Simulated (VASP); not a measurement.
# ZnW14 (a cell with a defect) in VASP: notebook

Runs on ZnW14 (a cell with a defect). Level: PBE. Tasks: single point.

All numbers are computed with VASP 6.6.1; they aren't measurements. Logs are shortened: lines on timing, memory, paths and dates and some standing lists are left out, and cuts for length are marked.

### Step 1. The cell of the first run

The cell holds a defect, 15 atoms: a = 6.368 Å, b = 6.368 Å, c = 6.368 Å, α = 90.00°, β = 90.00°, γ = 90.00°.

### Step 2. Single point, PBE

The input, INCAR:

```
SYSTEM = ZnW14
  PREC = Accurate
  ENCUT = 400
  EDIFF = 1E-6
  ISMEAR = 1
  SIGMA = 0.1
  LREAL = .FALSE.
  LASPH = .TRUE.
  NELM = 120
  ALGO = Normal
  ISIF = 2
  LWAVE = .FALSE.
  LCHARG = .TRUE.
  GGA = PE
  LELF = .TRUE.
  LVHAR = .TRUE.
  NBANDS = 117
  GGA_COMPAT = .FALSE.
```

The input, KPOINTS:

```
Automatic mesh
0
G
  3 3 3
  0 0 0
```

The input, POSCAR:

```
ZnW14
1.0
    6.3684112200      0.0000000000      0.0000000000
    0.0000000000      6.3684112200      0.0000000000
    0.0000000000      0.0000000000      6.3684112200
W Zn
14 1
Direct
   -0.0023907062     -0.0024703179     -0.0011227290
    0.0016486059      0.0015674239      0.4975250326
    0.2474554399      0.2473588695      0.7477076834
    0.0016479778      0.4961564024      0.0029300872
    0.2474499440      0.7462955572      0.2487529378
   -0.0082191615      0.5031284710      0.5044352334
    0.2505444364      0.7439910578      0.7453419442
    0.4962374273      0.0015547049      0.0029286739
    0.7464183508      0.2473500761      0.2487254584
    0.5031606612     -0.0082373764      0.5044222003
    0.7440504133      0.2504740892      0.7453237293
    0.5031675703      0.5030970660     -0.0069160107
    0.7440643885      0.7440130413      0.2518080169
    0.7470037401      0.7469435995      0.7482977834
    0.2734380585      0.2733992734      0.2747759118
```

Potentials or basis: VASP PAW PBE potentials, release 64 (W_sv, Zn).

On the command line:

```
$ cat potpaw_PBE.64/W_sv/POTCAR potpaw_PBE.64/Zn/POTCAR > POTCAR
$ mpirun -np 1 vasp_std > vasp.out
```

OUTCAR:

```text
SYSTEM = ZnW14
   PREC = Accurate
   ENCUT = 400
   EDIFF = 1E-6
   ISMEAR = 1
   LREAL = .FALSE.
   LASPH = .TRUE.
   NELM = 120
   ISIF = 2
   GGA = PE

 ion  position               nearest neighbor table
   1  0.998  0.998  0.999-   3 2.76   9 2.76   5 2.76  14 2.76  13 2.79   7 2.79  11 2.79  15 3.04
                             4 3.18   8 3.18   2 3.18   2 3.19   8 3.19   4 3.19
   2  0.002  0.002  0.498-   3 2.73   9 2.76   5 2.76   7 2.77  11 2.77  14 2.79  13 2.80  15 2.83
                             6 3.18  10 3.18   1 3.18   1 3.19  10 3.19   6 3.20
   3  0.247  0.247  0.748-   2 2.73   8 2.76   4 2.76   1 2.76  10 2.78   6 2.78  12 2.78  15 3.02
                            11 3.16   7 3.16   7 3.21  11 3.21
   4  0.002  0.496  0.003-   5 2.73   3 2.76   9 2.76  13 2.77   7 2.77  14 2.79  11 2.80  15 2.83
                            12 3.18   6 3.18   1 3.18   1 3.19   6 3.19  12 3.19
   5  0.247  0.746  0.249-   4 2.73   2 2.76   8 2.76   1 2.76   6 2.77  12 2.78  10 2.78  15 3.02
                             7 3.16  13 3.16  13 3.21   7 3.21
   6  0.992  0.503  0.504-  14 2.69   7 2.72  13 2.73  11 2.73  15 2.74   5 2.77   3 2.78   9 2.78
                             2 3.18   4 3.18   4 3.19   2 3.20
   7  0.251  0.744  0.745-   6 2.72  12 2.73  10 2.73   2 2.77   4 2.77   1 2.79   8 2.80  14 3.16
                             5 3.16   3 3.16   3 3.21   5 3.21  14 3.21
   8  0.496  0.002  0.003-   9 2.73   3 2.76   5 2.76  13 2.77  11 2.77  14 2.79   7 2.80  15 2.83
                            12 3.18  10 3.18   1 3.18   1 3.19  10 3.19  12 3.19
   9  0.746  0.247  0.249-   8 2.73   2 2.76   4 2.76   1 2.76  10 2.78  12 2.78   6 2.78  15 3.02
                            11 3.16  13 3.16  13 3.21  11 3.21
  10  0.503  0.992  0.504-  14 2.69  11 2.72  13 2.73   7 2.73  15 2.74   9 2.78   3 2.78   5 2.78
                             2 3.18   8 3.18   8 3.19   2 3.19
  11  0.744  0.250  0.745-  10 2.72  12 2.73   6 2.73   2 2.77   8 2.77   1 2.79   4 2.80  14 3.16
                             3 3.16   9 3.16   9 3.21   3 3.21  14 3.21
  12  0.503  0.503  0.993-  14 2.69  13 2.72   7 2.73  11 2.73  15 2.74   5 2.78   9 2.78   3 2.78
                             8 3.18   4 3.18   4 3.19   8 3.19
  13  0.744  0.744  0.252-  12 2.72   6 2.73  10 2.73   8 2.77   4 2.77   1 2.79   2 2.80  14 3.16
                             5 3.16   9 3.16   9 3.21   5 3.21  14 3.21
  14  0.747  0.747  0.748-   6 2.69  12 2.69  10 2.69   1 2.76   8 2.79   2 2.79   4 2.79   7 3.16
                            11 3.16  13 3.16  13 3.21  11 3.21   7 3.21
  15  0.273  0.273  0.275-  10 2.74   6 2.74  12 2.74   2 2.83   4 2.83   8 2.83   5 3.02   3 3.02
                             9 3.02   1 3.04

  LATTYP: Found a simple cubic cell.
 ALAT       =     6.3684112200

  Lattice vectors:

 A1 = (   6.3684112200,   0.0000000000,   0.0000000000)
 A2 = (   0.0000000000,   6.3684112200,   0.0000000000)
 A3 = (   0.0000000000,   0.0000000000,   6.3684112200)

Analysis of symmetry for initial positions (statically):
=====================================================================
 Subroutine PRICEL returns:
 Original cell was already a primitive cell.

 Routine SETGRP: Setting up the symmetry group for a
 simple cubic supercell.

 Subroutine GETGRP returns: Found  1 space group operations
 (whereof  1 operations were pure point group operations)
 out of a pool of 48 trial point group operations.

The static configuration has the point symmetry C_1 .

Analysis of symmetry for dynamics (positions and initial velocities):
=====================================================================
 Subroutine PRICEL returns:
 Original cell was already a primitive cell.

 Routine SETGRP: Setting up the symmetry group for a
 simple cubic supercell.

 Subroutine GETGRP returns: Found  1 space group operations
 (whereof  1 operations were pure point group operations)
 out of a pool of 48 trial point group operations.

The dynamic configuration has the point symmetry C_1 .

 Subroutine INISYM returns: Found  1 space group operations
 (whereof  1 operations are pure point group operations),
 and found     1 'primitive' translations

----------------------------------------------------------------------------------------

                                     Primitive cell

  volume of cell :     258.2815

  direct lattice vectors                    reciprocal lattice vectors
     6.368411220  0.000000000  0.000000000     0.157025036  0.000000000  0.000000000
     0.000000000  6.368411220  0.000000000     0.000000000  0.157025036  0.000000000
     0.000000000  0.000000000  6.368411220     0.000000000  0.000000000  0.157025036

  length of vectors
     6.368411220  6.368411220  6.368411220     0.157025036  0.157025036  0.157025036

  position of ions in fractional coordinates (direct lattice)
     0.997609294  0.997529682  0.998877271
     0.001648606  0.001567424  0.497525033
     0.247455440  0.247358869  0.747707683
     0.001647978  0.496156402  0.002930087
     0.247449944  0.746295557  0.248752938
     0.991780838  0.503128471  0.504435233
     0.250544436  0.743991058  0.745341944
     0.496237427  0.001554705  0.002928674
     0.746418351  0.247350076  0.248725458
     0.503160661  0.991762624  0.504422200
     0.744050413  0.250474089  0.745323729
     0.503167570  0.503097066  0.993083989
     0.744064388  0.744013041  0.251808017
     0.747003740  0.746943599  0.748297783
     0.273438058  0.273399273  0.274775912

  ion indices of the primitive-cell ions
   primitive index   ion index
                 1           1
                 2           2
                 3           3
                 4           4
                 5           5
                 6           6
                 7           7
                 8           8
                 9           9
                10          10
                11          11
                12          12
                13          13
                14          14
                15          15

----------------------------------------------------------------------------------------

 KPOINTS: Automatic mesh

Automatic generation of k-mesh.
 Grid dimensions read from file:
 generate k-points for:    3    3    3

 Generating k-lattice:

  Cartesian coordinates                     Fractional coordinates (reciprocal lattice)
     0.052341679  0.000000000  0.000000000     0.333333333  0.000000000  0.000000000
     0.000000000  0.052341679  0.000000000     0.000000000  0.333333333  0.000000000
     0.000000000  0.000000000  0.052341679     0.000000000  0.000000000  0.333333333

  Length of vectors
     0.052341679  0.052341679  0.052341679

  Shift w.r.t. Gamma in fractional coordinates (k-lattice)
     0.000000000  0.000000000  0.000000000

 Subroutine IBZKPT returns following result:
 ===========================================

 Found     14 irreducible k-points:

 Following reciprocal coordinates:
            Coordinates               Weight
  0.000000  0.000000  0.000000      1.000000
  0.333333  0.000000  0.000000      2.000000
  0.000000  0.333333  0.000000      2.000000
  0.000000  0.000000  0.333333      2.000000
  0.333333  0.333333  0.000000      2.000000
  0.000000  0.333333  0.333333      2.000000
  0.333333  0.000000  0.333333      2.000000
 -0.333333  0.333333  0.000000      2.000000
 -0.333333  0.000000  0.333333      2.000000
  0.000000 -0.333333  0.333333      2.000000
  0.333333  0.333333  0.333333      2.000000
 -0.333333  0.333333  0.333333      2.000000
 -0.333333 -0.333333  0.333333      2.000000
  0.333333 -0.333333  0.333333      2.000000
   k-points           NKPTS =     14   k-points in BZ     NKDIM =     14   number of bands    NBANDS=    117
   number of dos      NEDOS =    301   number of ions     NIONS =     15
   total plane-waves  NPLWV =  74088
   dimension x,y,z NGX =    42 NGY =   42 NGZ =   42
   dimension x,y,z NGXF=    84 NGYF=   84 NGZF=   84
   ions per type =              14   1
   NGX,Y,Z   is equivalent  to a cutoff of  10.96, 10.96, 10.96 a.u.
   NGXF,Y,Z  is equivalent  to a cutoff of  21.93, 21.93, 21.93 a.u.
 SYSTEM =  ZnW14
   PREC   = accura    normal or accurate (medium, high low for compatibility)
   ISTART =      0    job   : 0-new  1-cont  2-samecut
   ICHARG =      2    charge: 1-file 2-atom 10-const
   ISPIN  =      1    spin polarized calculation?
   LNONCOLLINEAR =      F non collinear calculations
   LSORBIT =      F    spin-orbit coupling
   LASPH  =      T    aspherical Exc in radial PAW
   ENCUT  =  400.0 eV  29.40 Ry    5.42 a.u.  10.39 10.39 10.39*2*pi/ulx,y,z
   NELM   =    120;   NELMIN=  2; NELMDL= -5     # of ELM steps
   EDIFF  = 0.1E-05   stopping-criterion for ELM
   LREAL  =      F    real-space projection
   EDIFFG = 0.1E-04   stopping-criterion for IOM
   NSW    =      0    number of steps for IOM
   IBRION =     -1    ionic relax: 0-MD 1-quasi-New 2-CG
   NFREE  =      0    steps in history (QN), initial steepest desc. (CG)
   ISIF   =      2    stress and relaxation
   ISYM   =      2    0-nonsym 1-usesym 2-fastsym
   POTIM  = 0.5000    time-step for ionic-motion
   TEBEG  =    0.0;   TEEND  =   0.0 temperature during run
   PSTRESS=    0.0 pullay stress
   NELECT =     208.0000    total number of electrons
   NUPDOWN=      -1.0000    fix difference up-down
   EMIN   =  10.00;   EMAX   =-10.00  energy-range for DOS
   EFERMI =   0.00;   METHOD = LEGACY
   ISMEAR =     1;   SIGMA  =   0.10  broadening in eV -4-tet -1-fermi 0-gaus
   EFERMI_NEDOS =   21; number of points for ismear=-14 and -15
   IALGO  =     38    algorithm
   IMIX   =      4    mixing-type and parameters
     AMIX     =   0.40;   BMIX     =  1.00
     AMIX_MAG =   1.60;   BMIX_MAG =  1.00
  volume/ion in A,a.u.               =      17.22       116.20
  Fermi-wavevector in a.u.,A,eV,Ry     =   1.523111  2.878262 31.563702  2.319867
  Thomas-Fermi vector in A             =   2.631599
   LORBIT       =      0    0 simple, 1 ext, 2 COOP (PROOUT), +10 PAW based schemes
   GGA     = PE    functional components
   LHFCALC =     F    Hartree Fock is set to
   AEXX    =    0.0000 exact exchange contribution
   IVDW    =     0    specifies the selected vdW correction
   LEPSILON=     F    determine dielectric tensor
   LRPA    =     F    only Hartree local field effects (RPA)
 non-spin polarized calculation
 Methfessel and Paxton  Order N= 1 SIGMA  =   0.10
  energy-cutoff  :      400.00
  volume of cell :      258.28
 maximum number of plane-waves:      4701
 NGX is ok and might be reduce to    42
   NGX = 21   NGY = 21   NGZ = 21

 number of electron     207.9999958 magnetization

 Free energy of the ion-electron system (eV)
  ---------------------------------------------------
  ext. energy  EPLUGINS =         0.00000000
  ---------------------------------------------------
  free energy    TOTEN  =      -178.00638729 eV

  energy without entropy =     -177.99373356  energy(sigma->0) =     -178.00216938

 E-fermi :   9.3516     XC(G=0): -12.9564

 val. band max:        9.3444082787   @ k =   0.0000   0.3333   0.0000
 cond. band min:       9.3630237647   @ k =   0.3333   0.3333   0.0000
 fundamental gap:      0.0186154860
 Fermi energy:         9.3516150098

 k-point     1 :       0.0000    0.0000    0.0000
  band No.  band energies     occupation
      1     -64.5507      2.00000
      2     -64.5042      2.00000
      3     -64.5042      2.00000
      4     -64.4504      2.00000
      5     -64.4503      2.00000
      6     -64.4429      2.00000
[... 1655 lines left out ...]
    115      11.7105      0.00000
    116      11.7335      0.00000
 [bands above 116 left out]

------------------------ aborting loop because EDIFF is reached ----------------------------------------

  FORCE on cell =-STRESS in cart. coord.  units (eV):
  Direction    XX          YY          ZZ          XY          YZ          ZX
  --------------------------------------------------------------------------------------
  -------------------------------------------------------------------------------------
  Total      -11.1325014    -11.1304663    -11.1317934      0.0163778      0.0164715      0.0116316
  in kB      -69.0573715    -69.0447472    -69.0529799      0.1015950      0.1021764      0.0721537
  external PRESSURE =     -69.0516995 kB  Pullay stress =       0.0000000 kB

 VOLUME and BASIS-vectors are now :
 -----------------------------------------------------------------------------
  energy-cutoff  :      400.00
  volume of cell :      258.28
      direct lattice vectors                 reciprocal lattice vectors
     6.368411220  0.000000000  0.000000000     0.157025036  0.000000000  0.000000000
     0.000000000  6.368411220  0.000000000     0.000000000  0.157025036  0.000000000
     0.000000000  0.000000000  6.368411220     0.000000000  0.000000000  0.157025036

 POSITION                                       TOTAL-FORCE (eV/Angst)
 -----------------------------------------------------------------------------------
      6.35319      6.35268      6.36126         0.008326      0.007560      0.008598
      0.01050      0.00998      3.16844         0.002018      0.002588     -0.001951
      1.57590      1.57528      4.76171         0.004036      0.005870      0.004137
      0.01050      3.15973      0.01866         0.002036     -0.001490      0.001657
      1.57586      4.75272      1.58416         0.005469      0.006625      0.003571
      6.31607      3.20413      3.21245        -0.012771     -0.006791     -0.003203
      1.59557      4.73804      4.74664         0.001166     -0.007427     -0.007414
      3.16024      0.00990      0.01865        -0.001987      0.003192      0.002160
      4.75350      1.57523      1.58399         0.004956      0.007051      0.004982
      3.20433      6.31595      3.21237        -0.004297     -0.015456     -0.002509
      4.73842      1.59512      4.74653        -0.006844      0.001641     -0.006897
      3.20438      3.20393      6.32437        -0.004946     -0.004958     -0.013703
      4.73851      4.73818      1.60362        -0.007773     -0.008941      0.002420
      4.75723      4.75684      4.76547         0.011308      0.011782      0.010083
      1.74137      1.74112      1.74989        -0.000697     -0.001247     -0.001930
 -----------------------------------------------------------------------------------
    total drift:                               -0.000186     -0.000273      0.000729

  FREE ENERGIE OF THE ION-ELECTRON SYSTEM (eV)
  ---------------------------------------------------
  free  energy   TOTEN  =      -178.0063872868 eV

  energy  without entropy=     -177.9937335640  energy(sigma->0) =     -178.00216938
```

Wall time 10 min (1 thread of Intel Xeon 8259CL, shared host); peak memory 0.38 GiB.

Results:

```
Free energy            : -178.0064 eV
Pressure               : -6.9 GPa
Largest force          : 0.019 eV/Å
Band gap on the k mesh : zero (bands 104 and 105 overlap by 0.76 eV)
```

Forces in eV/Å, atoms in the order of the input:
```
W    0.008  0.008  0.009
W    0.002  0.003 -0.002
W    0.004  0.006  0.004
W    0.002 -0.001  0.002
W    0.005  0.007  0.004
W   -0.013 -0.007 -0.003
W    0.001 -0.007 -0.007
W   -0.002  0.003  0.002
W    0.005  0.007  0.005
W   -0.004 -0.015 -0.003
W   -0.007  0.002 -0.007
W   -0.005 -0.005 -0.014
W   -0.008 -0.009  0.002
W    0.011  0.012  0.010
Zn  -0.001 -0.001 -0.002
```

Caveat: spin-orbit coupling is left out, which moves the levels of the heavy elements.

### Step 3. Single point, PBE

The input, INCAR:

```
PREC     = Accurate       # precision mode
ENCUT    = 400            # plane-wave cutoff, eV
EDIFF    = 1E-6           # SCF threshold, eV
ISMEAR   = 1              # smearing method
SIGMA    = 0.1            # smearing width, eV
LREAL    = False          # projectors in reciprocal space
LASPH    = True           # aspherical terms in the spheres
NELM     = 120            # most SCF steps
ALGO     = Normal         # electronic algorithm
ISIF     = 2              # what is computed and relaxed
LWAVE    = False          # write WAVECAR
LCHARG   = False          # write CHGCAR
GGA      = PE             # functional
NBANDS   = 117            # bands
GGA_COMPAT= False
```

The input, KPOINTS:

```
Automatic mesh
0
Gamma
  3 3 3
```

The input, POSCAR:

```
ZnW14
1.0
    6.3684112200      0.0000000000      0.0000000000
    0.0000000000      6.3684112200      0.0000000000
    0.0000000000      0.0000000000      6.3684112200
W Zn
14 1
Direct
   -0.0022457721     -0.0024797394     -0.0010856711
    0.0032885753      0.0032805670      0.4941582588
    0.2451774777      0.2450471469      0.7502400261
    0.0034055590      0.4927924551      0.0046851560
    0.2451916100      0.7490103631      0.2464008598
   -0.0095191717      0.5038474887      0.5051360361
    0.2508082385      0.7433034452      0.7445861827
    0.4930033397      0.0031968727      0.0044741143
    0.7489285530      0.2451950645      0.2465435955
    0.5040615138     -0.0095268659      0.5052115652
    0.7436773218      0.2507820153      0.7450153321
    0.5040373319      0.5038961664     -0.0081789630
    0.7436236192      0.7436751234      0.2520353891
    0.7481782874      0.7479268903      0.7492975618
    0.3227748537      0.3233465819      0.3244291125
```

Potentials or basis: VASP PAW PBE potentials, release 64 (W_sv, Zn).

On the command line:

```
$ cat potpaw_PBE.64/W_sv/POTCAR potpaw_PBE.64/Zn/POTCAR > POTCAR
$ mpirun -np 1 vasp_std > vasp.out
```

Wall time 9.5 min (1 thread of Intel Xeon 8259CL, shared host); peak memory 0.38 GiB.

Results (log left out):

* Free energy: -177.8538 eV
* Pressure: -6.4 GPa
* Largest force: 0.373 eV/Å
* Band gap on the k mesh: zero (bands 104 and 105 overlap by 0.91 eV)

Forces in eV/Å, atoms in the order of the input:
```
W    0.014  0.019  0.013
W    0.016  0.009  0.022
W    0.046  0.042 -0.011
W    0.008  0.024  0.002
W    0.044 -0.014  0.039
W   -0.016  0.034  0.039
W    0.015  0.024  0.028
W    0.017  0.015  0.017
W   -0.015  0.039  0.037
W    0.019 -0.005  0.024
W    0.009  0.004  0.003
W    0.026  0.027 -0.015
W    0.012  0.003  0.010
W    0.000  0.012  0.009
Zn  -0.194 -0.233 -0.217
```

Stress tensor (GPa, compression positive):
```
-6.39 -0.28 -0.28
-0.28 -6.40 -0.28
-0.28 -0.28 -6.40
```

Levels at points of the mesh, in eV from the Fermi level:
```
           k point  band 100  band 101  band 102  band 103  band 104  band 105  band 106  band 107  band 108  band 109
(0.00, 0.00, 0.00)     -0.17      0.10      0.10      0.14      0.80      0.80      0.90      0.96      1.13      1.15
```

Caveat: spin-orbit coupling is left out, which moves the levels of the heavy elements.
